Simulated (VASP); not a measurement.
# GaP in VASP: notebook

Runs on GaP. Level: PBE+D3(BJ). Tasks: single point.

All numbers are computed with VASP 6.6.1; they aren't measurements. Logs are shortened: lines on timing, memory, paths and dates and some standing lists are left out, and cuts for length are marked.

## Step 1: The cell of the first run

The cell holds a slab with vacuum, 4 atoms: a = 3.881 Å, b = 3.881 Å, c = 18.294 Å, α = 90.00°, β = 90.00°, γ = 120.00°.

## Step 2: Single point, PBE+D3(BJ) (layers slid over each other)

File INCAR:

```
PREC = Accurate
ENCUT = 400
EDIFF = 1E-6
ISMEAR = 0
SIGMA = 0.05
LREAL = False
LASPH = True
NELM = 120
ALGO = Normal
ISIF = 2
LWAVE = False
LCHARG = False
LDIPOL = True
IDIPOL = 3
DIPOL = 0.5 0.5 0.360
GGA = PE
IVDW = 12
NBANDS = 26
GGA_COMPAT = False
NELMDL = -8
```

File KPOINTS:

```
regular mesh
0
Gamma
  9 9 1
```

File POSCAR:

```
GaP
1.0
    3.8812078748      0.0000000000      0.0000000000
   -1.9406039374      3.3612246170      0.0000000000
    0.0000000000      0.0000000000     18.2936109799
Ga P
2 2
Direct
    0.3333333333      0.6666666667      0.2676784532
    1.3333333333     -0.3333333333      0.4730400679
    0.6666666667      0.3333333333      0.2459875202
    1.0000000000      0.0000000000      0.4513491349
```

Potentials or basis: VASP PAW PBE potentials, release 64 (Ga_d, P).

Launch:

```sh
cat potpaw_PBE.64/Ga_d/POTCAR potpaw_PBE.64/P/POTCAR > POTCAR
mpirun -np 1 vasp_std > vasp.out
```

OUTCAR:

```text
PREC = Accurate
   ENCUT = 400
   EDIFF = 1E-6
   ISMEAR = 0
   LREAL = False
   LASPH = True
   NELM = 120
   ISIF = 2
   GGA = PE
   IVDW = 12
   NELMDL = -8
 IVDW          = 12

 ion  position               nearest neighbor table
   1  0.333  0.667  0.268-   3 2.28   3 2.28   3 2.28
   2  0.333  0.667  0.473-   4 2.28   4 2.28   4 2.28
   3  0.667  0.333  0.246-   1 2.28   1 2.28   1 2.28
   4  0.000  0.000  0.451-   2 2.28   2 2.28   2 2.28

  LATTYP: Found a hexagonal cell.
 ALAT       =     3.8812078748
 C/A-ratio  =     4.7133808778

  Lattice vectors:

 A1 = (   3.8812078748,   0.0000000000,   0.0000000000)
 A2 = (  -1.9406039374,   3.3612246170,   0.0000000000)
 A3 = (   0.0000000000,   0.0000000000,  18.2936109799)

Analysis of symmetry for initial positions (statically):
=====================================================================
 Subroutine PRICEL returns:
 Original cell was already a primitive cell.

 Routine SETGRP: Setting up the symmetry group for a
 hexagonal supercell.

 Subroutine GETGRP returns: Found  6 space group operations
 (whereof  6 operations were pure point group operations)
 out of a pool of 24 trial point group operations.

The static configuration has the point symmetry C_3v.

Analysis of symmetry for dynamics (positions and initial velocities):
=====================================================================
 Subroutine PRICEL returns:
 Original cell was already a primitive cell.

 Routine SETGRP: Setting up the symmetry group for a
 hexagonal supercell.

 Subroutine GETGRP returns: Found  6 space group operations
 (whereof  6 operations were pure point group operations)
 out of a pool of 24 trial point group operations.

The dynamic configuration has the point symmetry C_3v.

 Subroutine INISYM returns: Found  6 space group operations
 (whereof  6 operations are pure point group operations),
 and found     1 'primitive' translations

----------------------------------------------------------------------------------------

                                     Primitive cell

  volume of cell :     238.6513

  direct lattice vectors                    reciprocal lattice vectors
     3.881207875  0.000000000  0.000000000     0.257651750  0.148755307  0.000000000
    -1.940603937  3.361224617  0.000000000     0.000000000  0.297510614  0.000000000
     0.000000000  0.000000000 18.293610980     0.000000000  0.000000000  0.054663893

  length of vectors
     3.881207875  3.881207875 18.293610980     0.297510614  0.297510614  0.054663893

  position of ions in fractional coordinates (direct lattice)
     0.333333333  0.666666667  0.267678453
     0.333333333  0.666666667  0.473040068
     0.666666667  0.333333333  0.245987520
     0.000000000  0.000000000  0.451349135

  ion indices of the primitive-cell ions
   primitive index   ion index
                 1           1
                 2           2
                 3           3
                 4           4

----------------------------------------------------------------------------------------

 KPOINTS: regular mesh

Automatic generation of k-mesh.
 Grid dimensions read from file:
 generate k-points for:    9    9    1

 Generating k-lattice:

  Cartesian coordinates                     Fractional coordinates (reciprocal lattice)
     0.028627972  0.016528367  0.000000000     0.111111111  0.000000000  0.000000000
     0.000000000  0.033056735  0.000000000     0.000000000  0.111111111  0.000000000
     0.000000000  0.000000000  0.054663893     0.000000000  0.000000000  1.000000000

  Length of vectors
     0.033056735  0.033056735  0.054663893

  Shift w.r.t. Gamma in fractional coordinates (k-lattice)
     0.000000000  0.000000000  0.000000000

 Subroutine IBZKPT returns following result:
 ===========================================

 Found     12 irreducible k-points:

 Following reciprocal coordinates:
            Coordinates               Weight
  0.000000  0.000000  0.000000      1.000000
  0.111111 -0.000000  0.000000      6.000000
  0.222222 -0.000000  0.000000      6.000000
  0.333333 -0.000000  0.000000      6.000000
  0.444444 -0.000000  0.000000      6.000000
  0.111111  0.111111  0.000000      6.000000
  0.222222  0.111111  0.000000     12.000000
  0.333333  0.111111  0.000000     12.000000
  0.444444  0.111111  0.000000      6.000000
  0.222222  0.222222  0.000000      6.000000
  0.333333  0.222222  0.000000     12.000000
  0.333333  0.333333  0.000000      2.000000
   k-points           NKPTS =     12   k-points in BZ     NKDIM =     12   number of bands    NBANDS=     26
   number of dos      NEDOS =    301   number of ions     NIONS =      4
   total plane-waves  NPLWV =  94080
   dimension x,y,z NGX =    28 NGY =   28 NGZ =  120
   dimension x,y,z NGXF=    56 NGYF=   56 NGZF=  240
   ions per type =               2   2
   NGX,Y,Z   is equivalent  to a cutoff of  11.99, 11.99, 10.91 a.u.
   NGXF,Y,Z  is equivalent  to a cutoff of  23.99, 23.99, 21.81 a.u.
 SYSTEM =  unknown system
   PREC   = accura    normal or accurate (medium, high low for compatibility)
   ISTART =      0    job   : 0-new  1-cont  2-samecut
   ICHARG =      2    charge: 1-file 2-atom 10-const
   ISPIN  =      1    spin polarized calculation?
   LNONCOLLINEAR =      F non collinear calculations
   LSORBIT =      F    spin-orbit coupling
   LASPH  =      T    aspherical Exc in radial PAW
   ENCUT  =  400.0 eV  29.40 Ry    5.42 a.u.   6.33  6.33 29.83*2*pi/ulx,y,z
   NELM   =    120;   NELMIN=  2; NELMDL= -8     # of ELM steps
   EDIFF  = 0.1E-05   stopping-criterion for ELM
   LREAL  =      F    real-space projection
   EDIFFG = 0.1E-04   stopping-criterion for IOM
   NSW    =      0    number of steps for IOM
   IBRION =     -1    ionic relax: 0-MD 1-quasi-New 2-CG
   NFREE  =      0    steps in history (QN), initial steepest desc. (CG)
   ISIF   =      2    stress and relaxation
   ISYM   =      2    0-nonsym 1-usesym 2-fastsym
   POTIM  = 0.5000    time-step for ionic-motion
   TEBEG  =    0.0;   TEEND  =   0.0 temperature during run
   PSTRESS=    0.0 pullay stress
   NELECT =      36.0000    total number of electrons
   NUPDOWN=      -1.0000    fix difference up-down
   EMIN   =  10.00;   EMAX   =-10.00  energy-range for DOS
   EFERMI =   0.00;   METHOD = LEGACY
   ISMEAR =     0;   SIGMA  =   0.05  broadening in eV -4-tet -1-fermi 0-gaus
   EFERMI_NEDOS =   21; number of points for ismear=-14 and -15
   IALGO  =     38    algorithm
   IMIX   =      4    mixing-type and parameters
     AMIX     =   0.40;   BMIX     =  1.00
     AMIX_MAG =   1.60;   BMIX_MAG =  1.00
  volume/ion in A,a.u.               =      59.66       402.62
  Fermi-wavevector in a.u.,A,eV,Ry     =   0.871474  1.646847 10.333172  0.759467
  Thomas-Fermi vector in A             =   1.990587
   LORBIT       =      0    0 simple, 1 ext, 2 COOP (PROOUT), +10 PAW based schemes
   GGA     = PE    functional components
   LHFCALC =     F    Hartree Fock is set to
   AEXX    =    0.0000 exact exchange contribution
   IVDW    =    12    specifies the selected vdW correction
   LEPSILON=     F    determine dielectric tensor
   LRPA    =     F    only Hartree local field effects (RPA)
 non-spin polarized calculation
 Gauss-broadening in eV      SIGMA  =   0.05
  energy-cutoff  :      400.00
  volume of cell :      238.65
 maximum number of plane-waves:      4367
 NGX is ok and might be reduce to    28
   NGX = 13   NGY = 13   NGZ = 59

 number of electron      35.9999988 magnetization

 dipolmoment           0.000000      0.000000     -0.103854 electrons x Angstroem

 Free energy of the ion-electron system (eV)
  ---------------------------------------------------
  ext. energy  EPLUGINS =         0.00000000
  ---------------------------------------------------
  free energy    TOTEN  =       -16.51821622 eV

  energy without entropy =      -16.51821622  energy(sigma->0) =      -16.51821622

 E-fermi :  -1.5594     XC(G=0):  -4.2069

 val. band max:       -1.8123592322   @ k =   0.3333   0.3333   0.0000
 cond. band min:      -0.8132384027   @ k =   0.3333   0.3333   0.0000
 fundamental gap:      0.9991208294
 Fermi energy:        -1.5594425648

 k-point     1 :       0.0000    0.0000    0.0000
  band No.  band energies     occupation
      1     -16.9659      2.00000
      2     -16.8337      2.00000
      3     -16.8337      2.00000
      4     -16.7718      2.00000
      5     -16.7718      2.00000
      6     -16.2949      2.00000
[... 18 lines left out ...]
     25       3.1013      0.00000
     26       3.1013      0.00000

 k-point     2 :       0.1111   -0.0000    0.0000
  band No.  band energies     occupation
      1     -16.9593      2.00000
      2     -16.8371      2.00000
      3     -16.8295      2.00000
      4     -16.7737      2.00000
      5     -16.7699      2.00000
      6     -16.2883      2.00000
[... 18 lines left out ...]
     25       3.1837      0.00000
     26       3.3256      0.00000

 k-point     3 :       0.2222   -0.0000    0.0000
  band No.  band energies     occupation
      1     -16.9455      2.00000
      2     -16.8440      2.00000
      3     -16.8207      2.00000
      4     -16.7786      2.00000
      5     -16.7632      2.00000
      6     -16.2742      2.00000
[... 224 lines left out ...]
 k-point    11 :       0.3333    0.2222    0.0000
  band No.  band energies     occupation
      1     -16.9143      2.00000
      2     -16.8559      2.00000
      3     -16.8147      2.00000
      4     -16.7836      2.00000
      5     -16.7496      2.00000
      6     -16.2415      2.00000
[... 18 lines left out ...]
     25       4.8244      0.00000
     26       5.2087      0.00000

 k-point    12 :       0.3333    0.3333    0.0000
  band No.  band energies     occupation
      1     -16.9055      2.00000
      2     -16.8601      2.00000
      3     -16.8157      2.00000
      4     -16.7824      2.00000
      5     -16.7519      2.00000
      6     -16.2323      2.00000
[... 18 lines left out ...]
     25       5.2091      0.00000
     26       5.6044      0.00000

------------------------ aborting loop because EDIFF is reached ----------------------------------------

 vacuum level on the upper side and lower side of the slab       (xc-potential included)        -0.705         0.683

 Edisp (eV)   -0.74963

 E8    (eV) :    -0.3293

  FORCE on cell =-STRESS in cart. coord.  units (eV):
  Direction    XX          YY          ZZ          XY          YZ          ZX
  --------------------------------------------------------------------------------------
  -------------------------------------------------------------------------------------
  Total      -0.34338    -0.34338    -0.28866    -0.00000     0.00000     0.00000
  in kB      -2.30525    -2.30525    -1.93789    -0.00000     0.00000     0.00000
  external pressure =       -2.18 kB  Pullay stress =        0.00 kB

 VOLUME and BASIS-vectors are now :
 -----------------------------------------------------------------------------
  energy-cutoff  :      400.00
  volume of cell :      238.65
      direct lattice vectors                 reciprocal lattice vectors
     3.881207875  0.000000000  0.000000000     0.257651750  0.148755307  0.000000000
    -1.940603937  3.361224617  0.000000000     0.000000000  0.297510614  0.000000000
     0.000000000  0.000000000 18.293610980     0.000000000  0.000000000  0.054663893

 POSITION                                       TOTAL-FORCE (eV/Angst)
 -----------------------------------------------------------------------------------
     -0.00000      2.24082      4.89681        -0.000000     -0.000000      0.075302
     -0.00000      2.24082      8.65361         0.000000     -0.000000      0.024793
      1.94060      1.12041      4.50000         0.000000     -0.000000     -0.019820
      0.00000      0.00000      8.25681         0.000000      0.000000     -0.080275
 -----------------------------------------------------------------------------------
    total drift:                               -0.000006      0.000002     -0.000822

  FREE ENERGIE OF THE ION-ELECTRON SYSTEM (eV)
  ---------------------------------------------------
  free  energy   TOTEN  =       -17.2678465689 eV

  energy  without entropy=      -17.2678465689  energy(sigma->0) =      -17.26784657

 vacuum level on the upper side and lower side of the slab         2.528         3.968
```

Run time: 100 s. Hardware: 1 thread of Intel Xeon 8259CL, shared host; peak memory 0.31 GiB.

What came out:

```
Free energy                : -17.2678 eV
Largest force              : 0.080 eV/Å
Band gap on the k mesh     : 1.00 eV
Dispersion energy per atom : -0.187 eV
```

Forces in eV/Å, atoms in the order of the input:
```
Ga   0.000  0.000  0.075
Ga   0.000  0.000  0.025
P    0.000  0.000 -0.020
P    0.000  0.000 -0.080
```

Levels at points of the mesh, in eV from the valence-band top:
| k point | band 14 | band 15 | band 16 | band 17 | band 18 | band 19 | band 20 | band 21 | band 22 | band 23 |
| --- | --- | --- | --- | --- | --- | --- | --- | --- | --- | --- |
| (0.00, 0.00, 0.00) | -1.82 | -1.08 | -1.08 | -0.39 | -0.39 | 1.10 | 1.85 | 3.25 | 4.24 | 4.24 |

Caveat: the cell differs from its parent crystal (layers slid over each other).

## Step 3: Single point, PBE+D3(BJ) (layers slid over each other)

File INCAR:

```
PREC = Accurate
ENCUT = 400
EDIFF = 1E-6
ISMEAR = 0
SIGMA = 0.05
LREAL = F
LASPH = T
NELM = 120
ALGO = Normal
ISIF = 2
LWAVE = F
LCHARG = T
LDIPOL = T
IDIPOL = 3
DIPOL = 0.5 0.5 0.374
GGA = PE
IVDW = 12
LELF = T
LVHAR = T
LVACPOTAV = T
NBANDS = 26
GGA_COMPAT = F
NELMDL = -8
```

KPOINTS is that of step 2.

File POSCAR:

```
GaP
1.0
    3.8812078748      0.0000000000      0.0000000000
   -1.9406039374      3.3612246170      0.0000000000
    0.0000000000      0.0000000000     18.2936109799
Ga P
2 2
Direct
    0.3333333333      0.6666666667      0.2676784532
    1.3333333333     -0.3333333333      0.5014652924
    0.6666666667      0.3333333333      0.2459875202
    1.0000000000      0.0000000000      0.4797743595
```

Potentials or basis: VASP PAW PBE potentials, release 64 (Ga_d, P).

Launch:

```sh
cat potpaw_PBE.64/Ga_d/POTCAR potpaw_PBE.64/P/POTCAR > POTCAR
mpirun -np 1 vasp_std > vasp.out
```

Wall time 1.7 min (1 thread of Intel Xeon 8259CL, shared host); peak memory 0.31 GiB.

It converged, with:

| Item | Value |
| --- | --- |
| Free energy | -17.2172 eV |
| Largest force | 0.087 eV/Å |
| Band gap on the k mesh | 1.04 eV (least direct gap 1.23 eV) |
| Dispersion energy per atom | -0.171 eV |

Forces in eV/Å, atoms in the order of the input:
```
Ga   0.000  0.000  0.083
Ga   0.000  0.000 -0.026
P    0.000  0.000  0.031
P    0.000  0.000 -0.087
```

Levels at points of the mesh, in eV from the valence-band top:
| k point | band 14 | band 15 | band 16 | band 17 | band 18 | band 19 | band 20 | band 21 | band 22 | band 23 |
| --- | --- | --- | --- | --- | --- | --- | --- | --- | --- | --- |
| (0.00, 0.00, 0.00) | -2.10 | -1.15 | -1.15 | -0.41 | -0.41 | 1.04 | 1.80 | 3.10 | 4.17 | 4.17 |

Caveat: the cell differs from its parent crystal (layers slid over each other).
